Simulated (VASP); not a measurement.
Here is a VASP 6.6.1 calculation.

File INCAR:

```
SYSTEM = Al32O
PREC = Accurate
ENCUT = 520
EDIFF = 1E-7
ISMEAR = -1
SIGMA = 0.15
LREAL = Auto
LASPH = .True.
NELM = 80
ALGO = Normal
ISIF = 2
LWAVE = .False.
LCHARG = .False.
GGA = PE
IVDW = 12
NBANDS = 73
```

KPOINTS

```
Automatic mesh
0
Gamma
  2 2 2
  0 0 0
```

Contents of POSCAR:

```
Al32O
1.0
    8.1000000000      0.0000000000      0.0000000000
    0.0000000000      8.1000000000      0.0000000000
    0.0000000000      0.0000000000      8.1000000000
Al O
32 1
Direct
    0.5010151596      0.0009425704      0.0010692364
    0.7490490812      0.2489764493      0.0010694415
    0.7490563378      0.0009355619      0.2491087374
    0.0001017396      0.0044837861      0.0046144495
    0.2499536997      0.2454294140      0.0046162774
    0.5045635203      0.5000388380      0.0046173780
    0.7455090552      0.7498908395      0.0046133564
    0.2499654516      0.0044996088      0.2455466432
    0.5010133983      0.2489784224      0.2491034476
    0.7454916496      0.5000276506      0.2455461792
    0.5045576187      0.0044809060      0.5001463558
    0.7455114828      0.2454348790      0.5001469512
    0.7454889248      0.0045027671      0.7500110946
   -0.0013123727      0.4986210341      0.0034475527
    0.2513708459      0.7513041939      0.0034483401
    0.0000980916      0.2454272823      0.2455581130
    0.2513891280      0.4986036278      0.2467557116
    0.5045641491      0.7498950801      0.2455585669
   -0.0013114126      0.0033040881      0.4987363966
    0.2513712219      0.2466004159      0.4987357902
    0.5033902229      0.4986204833      0.4987347287
    0.7466862881      0.7513030266      0.4987375024
    0.2513885898      0.0032947602      0.7514363748
    0.5045701264      0.2454216979      0.7500035156
    0.7466963846      0.4986044111      0.7514361203
   -0.0013178621      0.7513105574      0.2467506239
   -0.0109711644      0.4889886143      0.4890625217
    0.2610015805      0.7609609224      0.4890674192
   -0.0013185881      0.2466055181      0.7514257634
    0.2610804778      0.4889144387      0.7611118798
    0.5033859136      0.7513114812      0.7514259377
   -0.0109997516      0.7609943898      0.7610654966
    0.1250576119      0.6249303838      0.6251406967
```

Potentials or basis: VASP PAW PBE potentials, release 64 (Al, O).

Launch:

```sh
$ cat potpaw_PBE.64/Al/POTCAR potpaw_PBE.64/O/POTCAR > POTCAR
$ mpirun -np 1 vasp_std > vasp.out
```

(1) Estimate the dispersion energy per atom.

(2) Estimate the pressure.

## Answers

(1) -0.331 eV.

(2) -2.7 GPa.

Caveat: the k points lie up to 0.39 Å⁻¹ apart, too coarse for converged energies and pressures of a metal.

The PBE+D3(BJ) single point behind this (33 atoms in its input) took 5.7 min of wall time on one MPI rank of Intel Xeon Platinum 8488C (Sapphire Rapids). The host was shared, so the time is rough.
